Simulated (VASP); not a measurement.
# Ir in VASP: notebook, part 2 of 2

VASP 6.6.1. Earlier steps stand in the parts before.

### Step 4. Single point, PBEsol

This run uses another cell than the first one, of 14.31 Å³/atom, 1.014 times its volume.

Contents of INCAR:

```
PREC     = Accurate       # precision mode
ENCUT    = 500            # plane-wave cutoff, eV
EDIFF    = 1E-6           # SCF threshold, eV
ISMEAR   = 0              # smearing method
SIGMA    = 0.1            # smearing width, eV
LREAL    = False          # projectors in reciprocal space
LASPH    = True           # aspherical terms in the spheres
NELM     = 120            # most SCF steps
ALGO     = Normal         # electronic algorithm
ISIF     = 2              # what is computed and relaxed
LWAVE    = False          # write WAVECAR
LCHARG   = False          # write CHGCAR
GGA      = PS             # functional
NBANDS   = 10             # bands
GGA_COMPAT= False
```

Contents of KPOINTS:

```
Automatic mesh
0
Gamma
  8 8 8
```

Contents of POSCAR:

```
Ir
1.0
    0.0000000000      1.9269646676      1.9269646676
    1.9269646676      0.0000000000      1.9269646676
    1.9269646676      1.9269646676      0.0000000000
Ir
1
Direct
    0.0000000000      0.0000000000      0.0000000000
```

Potentials or basis: VASP PAW PBE potentials, release 64 (Ir).

Command:

```sh
cat potpaw_PBE.64/Ir/POTCAR > POTCAR
mpirun -np 1 vasp_std > vasp.out
```

OUTCAR:

```text
PREC = Accurate
   ENCUT = 500
   EDIFF = 1E-6
   ISMEAR = 0
   LREAL = False
   LASPH = True
   NELM = 120
   ISIF = 2
   GGA = PS

 ion  position               nearest neighbor table
   1  0.000  0.000  0.000-

  LATTYP: Found a face centered cubic cell.
 ALAT       =     3.8539293352

  Lattice vectors:

 A1 = (   0.0000000000,   1.9269646676,   1.9269646676)
 A2 = (   1.9269646676,   0.0000000000,   1.9269646676)
 A3 = (   1.9269646676,   1.9269646676,   0.0000000000)

Analysis of symmetry for initial positions (statically):
=====================================================================
 Subroutine PRICEL returns:
 Original cell was already a primitive cell.

 Routine SETGRP: Setting up the symmetry group for a
 face centered cubic supercell.

 Subroutine GETGRP returns: Found 48 space group operations
[... 9 lines left out ...]

 Routine SETGRP: Setting up the symmetry group for a
 face centered cubic supercell.

 Subroutine GETGRP returns: Found 48 space group operations
[... 11 lines left out ...]
                                     Primitive cell

  volume of cell :      14.3104

  direct lattice vectors                    reciprocal lattice vectors
     0.000000000  1.926964668  1.926964668    -0.259475437  0.259475437  0.259475437
     1.926964668  0.000000000  1.926964668     0.259475437 -0.259475437  0.259475437
     1.926964668  1.926964668  0.000000000     0.259475437  0.259475437 -0.259475437

  length of vectors
     2.725139567  2.725139567  2.725139567     0.449424641  0.449424641  0.449424641

  position of ions in fractional coordinates (direct lattice)
     0.000000000  0.000000000  0.000000000

  ion indices of the primitive-cell ions
   primitive index   ion index
                 1           1

----------------------------------------------------------------------------------------

 KPOINTS: Automatic mesh

Automatic generation of k-mesh.
[... 82 lines left out ...]
   EFERMI_NEDOS =   21; number of points for ismear=-14 and -15
   IALGO  =     38    algorithm
   IMIX   =      4    mixing-type and parameters
     AMIX     =   0.40;   BMIX     =  1.00
     AMIX_MAG =   1.60;   BMIX_MAG =  1.00
  volume/ion in A,a.u.               =      14.31        96.57
  Fermi-wavevector in a.u.,A,eV,Ry     =   1.402615  2.650559 26.767147  1.967330
  Thomas-Fermi vector in A             =   2.525359
   LORBIT       =      0    0 simple, 1 ext, 2 COOP (PROOUT), +10 PAW based schemes
   GGA     = PS    functional components
   LHFCALC =     F    Hartree Fock is set to
   AEXX    =    0.0000 exact exchange contribution
   IVDW    =     0    specifies the selected vdW correction
   LEPSILON=     F    determine dielectric tensor
   LRPA    =     F    only Hartree local field effects (RPA)
 non-spin polarized calculation
 Gauss-broadening in eV      SIGMA  =   0.10
  energy-cutoff  :      500.00
  volume of cell :       14.31
 maximum number of plane-waves:       380
   NGX =  9   NGY =  9   NGZ =  9

 number of electron       9.0000000 magnetization

 Free energy of the ion-electron system (eV)
  ---------------------------------------------------
  ext. energy  EPLUGINS =         0.00000000
  ---------------------------------------------------
  free energy    TOTEN  =        -9.74395743 eV

  energy without entropy =       -9.73466292  energy(sigma->0) =       -9.73931018

 E-fermi :  10.0993     XC(G=0): -14.0337

 val. band max:       10.0577652251   @ k =  -0.3750   0.1250   0.0000
 cond. band min:      10.1200685563   @ k =  -0.3750   0.2500   0.0000
 fundamental gap:      0.0623033313
 Fermi energy:        10.0992825925

 k-point     1 :       0.0000    0.0000    0.0000
  band No.  band energies     occupation
      1      -1.0194      2.00000
      2       6.2101      2.00000
      3       6.2101      2.00000
      4       6.2101      2.00000
      5       8.8915      2.00000
      6       8.8915      2.00000
      7      24.3733      0.00000
      8      29.9007      0.00000
      9      29.9007      0.00000
     10      29.9007      0.00000
[... 287 lines left out ...]
 k-point    24 :      -0.3750    0.2500    0.1250
  band No.  band energies     occupation
      1       3.4864      2.00000
      2       4.8957      2.00000
      3       6.4670      2.00000
      4       7.5151      2.00000
      5      10.6171      0.00000
      6      15.1427      0.00000
      7      16.5810      0.00000
      8      25.7002      0.00000
      9      25.7728      0.00000
     10      29.7409      0.00000

 [... further k-points ...]
[... 5 lines left out ...]
  --------------------------------------------------------------------------------------
  -------------------------------------------------------------------------------------
  Total       -0.4092258     -0.4092258     -0.4092258     -0.0000000      0.0000000     -0.0000000
  in kB      -45.8165451    -45.8165451    -45.8165451     -0.0000000      0.0000000     -0.0000000
  external PRESSURE =     -45.8165451 kB  Pullay stress =       0.0000000 kB

 VOLUME and BASIS-vectors are now :
 -----------------------------------------------------------------------------
  energy-cutoff  :      500.00
  volume of cell :       14.31
      direct lattice vectors                 reciprocal lattice vectors
     0.000000000  1.926964668  1.926964668    -0.259475437  0.259475437  0.259475437
     1.926964668  0.000000000  1.926964668     0.259475437 -0.259475437  0.259475437
     1.926964668  1.926964668  0.000000000     0.259475437  0.259475437 -0.259475437

 POSITION                                       TOTAL-FORCE (eV/Angst)
 -----------------------------------------------------------------------------------
      0.00000      0.00000      0.00000         0.000000      0.000000      0.000000
 -----------------------------------------------------------------------------------
    total drift:                                0.000000     -0.000000     -0.000000

  FREE ENERGIE OF THE ION-ELECTRON SYSTEM (eV)
  ---------------------------------------------------
  free  energy   TOTEN  =        -9.7439574349 eV

  energy  without entropy=       -9.7346629161  energy(sigma->0) =       -9.73931018
```

It took 4.4 s on 1 thread of Intel Xeon 6975P-C, shared host; peak memory 0.12 GiB.

Results:

```
Free energy : -9.7440 eV
Pressure    : -4.6 GPa
```

Levels at points of the mesh, in eV from the Fermi level:
| k point | band 1 | band 2 | band 3 | band 4 | band 5 | band 6 | band 7 | band 8 | band 9 |
| --- | --- | --- | --- | --- | --- | --- | --- | --- | --- |
| (0.00, 0.00, 0.00) | -11.12 | -3.89 | -3.89 | -3.89 | -1.21 | -1.21 | 14.27 | 19.80 | 19.80 |
| (0.50, 0.00, 0.00) | -8.08 | -3.98 | -3.98 | -0.84 | 0.84 | 0.84 | 7.06 | 13.81 | 19.60 |
| (0.50, 0.50, 0.00) | -7.85 | -7.30 | 0.83 | 1.39 | 1.39 | 1.59 | 10.26 | 11.56 | 11.56 |

Caveat: the PAW data sets were made with another functional, which shifts forces and pressure a little; spin-orbit coupling is left out, which moves the levels of the heavy elements.

### Step 5. Single point, PBEsol

Contents of INCAR:

```
SYSTEM = Ir
  PREC = Accurate
  ENCUT = 500
  EDIFF = 1E-6
  ISMEAR = 0
  SIGMA = 0.1
  LREAL = .False.
  LASPH = .True.
  NELM = 120
  ALGO = Normal
  ISIF = 2
  LWAVE = .False.
  LCHARG = .False.
  GGA = PS
  NBANDS = 10
  GGA_COMPAT = .False.
```

Contents of KPOINTS:

```
regular mesh
0
Gamma
  8 8 8
  0 0 0
```

Contents of POSCAR:

```
Ir
1.0
   -1.3556647473      1.3556647473      1.9183700234
    1.3556647473     -1.3556647473      1.9183700234
    1.3556647473      1.3556647473     -1.9183700234
Ir
1
Direct
    0.0000000000      0.0000000000      0.0000000000
```

Command:

```sh
cat potpaw_PBE.64/Ir/POTCAR > POTCAR
mpirun -np 1 vasp_std > vasp.out
```

Wall time 4.6 s (1 thread of Intel Xeon 6975P-C, shared host); peak memory 0.13 GiB.

Results (log left out):

```
Free energy : -9.7463 eV
Pressure    : 0.9 GPa
```

Stress tensor (GPa, compression positive):
```
1.01 0.00 0.00
0.00 1.01 0.00
0.00 0.00 0.77
```

Levels at points of the mesh, in eV from the Fermi level:
| k point | band 1 | band 2 | band 3 | band 4 | band 5 | band 6 | band 7 | band 8 |
| --- | --- | --- | --- | --- | --- | --- | --- | --- |
| (0.00, 0.00, 0.00) | -11.28 | -3.98 | -3.98 | -3.98 | -1.24 | -1.23 | 14.24 | 19.85 |
| (0.50, 0.00, 0.00) | -8.23 | -4.07 | -4.06 | -0.88 | 0.86 | 0.86 | 7.21 | 13.79 |
| (0.50, 0.50, 0.00) | -8.02 | -7.46 | 0.85 | 1.43 | 1.44 | 1.59 | 10.46 | 11.62 |
| (0.50, 0.50, 0.50) | -8.02 | -7.46 | 0.85 | 1.43 | 1.43 | 1.58 | 10.45 | 11.63 |

Caveat: the k points lie up to 0.41 Å⁻¹ apart; the PAW data sets were made with another functional, which shifts forces and pressure a little; spin-orbit coupling is left out, which moves the levels of the heavy elements.

### Step 6. Single point, PBEsol

This run uses another cell than the first one, of 14.03 Å³/atom, 0.994 times its volume.

Contents of INCAR:

```
PREC = Accurate
ENCUT = 500
EDIFF = 1E-6
ISMEAR = 0
SIGMA = 0.1
LREAL = False
LASPH = True
NELM = 120
ALGO = Normal
ISIF = 2
LWAVE = False
LCHARG = False
GGA = PS
NBANDS = 10
GGA_COMPAT = False
```

Contents of KPOINTS:

```
Automatic mesh
0
Gamma
  9 9 9
```

Contents of POSCAR:

```
Ir
1.0
    1.3535947445      0.7814982901      2.2103609410
   -1.3535947445      0.7814982901      2.2103609410
    0.0000000000     -1.5629965802      2.2103609410
Ir
1
Direct
    0.0000000000      0.0000000000      0.0000000000
```

Potentials or basis: VASP PAW PBE potentials, release 64 (Ir).

Command:

```sh
cat potpaw_PBE.64/Ir/POTCAR > POTCAR
mpirun -np 1 vasp_std > vasp.out
```

It took 8 s on 1 thread of Intel Xeon 6975P-C, shared host; peak memory 0.14 GiB.

It converged, with:

```
Free energy : -9.8438 eV
Pressure    : 1.0 GPa
```

Levels at points of the mesh, in eV from the Fermi level:
| k point | band 1 | band 2 | band 3 | band 4 | band 5 | band 6 | band 7 | band 8 |
| --- | --- | --- | --- | --- | --- | --- | --- | --- |
| (0.00, 0.00, 0.00) | -11.20 | -3.87 | -3.87 | -3.87 | -1.13 | -1.13 | 14.40 | 20.00 |

Caveat: the PAW data sets were made with another functional, which shifts forces and pressure a little; spin-orbit coupling is left out, which moves the levels of the heavy elements.

### Step 7. Overview

```tsv
task	cell	k mesh	cutoff (eV)	gap on the mesh (eV)	pressure (GPa)
single point	a = 2.713 Å, angles 60.0°, 1 atom	8 × 8 × 8	520	none	0.7
relaxation of cell and atoms	relaxed from a = 2.725 Å, angles 60.0°, 1 atom	8 × 8 × 8	600	none	-0.1
single point	a = 2.725 Å, angles 60.0°, 1 atom	8 × 8 × 8	500	none	-4.6
single point	a = 2.712 Å, angles 120.0, 120.0, 90.0°, 1 atom	8 × 8 × 8	500	none	0.9
single point	a = 2.707 Å, angles 60.0°, 1 atom	9 × 9 × 9	500	none	1.0
```

Alike in all rows: level PBEsol; potentials or basis VASP PAW PBE potentials, release 64 (Ir); no spin polarisation; smearing gaussian 0.1 eV.

Caveats: some runs use coarse meshes; the PAW data sets were made with another functional, which shifts forces and pressure a little; spin-orbit coupling is left out, which moves the levels of the heavy elements.

Total energies depend on the potentials used, so only differences within one code and one set of settings carry meaning.
